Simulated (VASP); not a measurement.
Nb2SnTe3, 6 atoms in the cell. The structure is orthorhombic, space group Cmmm (No. 65). Conventional cell: a = 6.105 Å, b = 10.230 Å, c = 4.794 Å, α = 90.00°, β = 90.00°, γ = 90.00°. Within 3.9 Å of Nb (site symmetry 2/m) lie 6 Te at 2.98 to 2.99 Å and 2 Nb at 3.05 Å and 4 Sn at 3.82 Å. Sn (site symmetry mmm) has 10 Te at 3.46 to 3.88 Å and 8 Nb at 3.82 Å within 4.6 Å. Te (site symmetry m2m) has 5 Te at 2.90 to 3.56 Å and 4 Nb at 2.99 Å and 3 Sn at 3.46 to 3.48 Å within 3.8 Å. Te (site symmetry mmm) has 4 Te at 2.90 Å and 4 Nb at 2.98 Å and 4 Sn at 3.88 Å within 3.9 Å. The cell was generated, and may not be a known phase.

```yaml
Program: VASP 6.6.1
Task: relaxation of cell and atoms
Functional: PBE
Potentials_or_basis: VASP PAW PBE potentials, release 64 (Nb_sv, Sn_d, Te)
Cutoff: 600 eV
k_mesh: 4 × 4 × 4
Occupations: gaussian, width 0.1 eV
Spin: no spin polarisation
Dipole_correction: no
Further_INCAR_settings: ALGO = Normal; EDIFF = 1e-06; IBRION = 2; EDIFFG = -0.04; NSW = 90; ISIF = 3
```

Potentials or basis: VASP PAW PBE potentials, release 64 (Nb_sv, Sn_d, Te).

Run with:

```sh
$ cat potpaw_PBE.64/Nb_sv/POTCAR potpaw_PBE.64/Sn_d/POTCAR potpaw_PBE.64/Te/POTCAR > POTCAR
$ mpirun -np 1 vasp_std > vasp.out
```

Hardware: 1 thread of Intel(R) Xeon(R) 6975P-C (Granite Rapids), with other jobs on the host.

Estimate the wall time of this run.

It took 9.9 min on 1 thread of Intel(R) Xeon(R) 6975P-C (Granite Rapids) (shared host), peak memory 0.38 GiB. Counts: scf iterations 95, k points 21, ion steps 10.
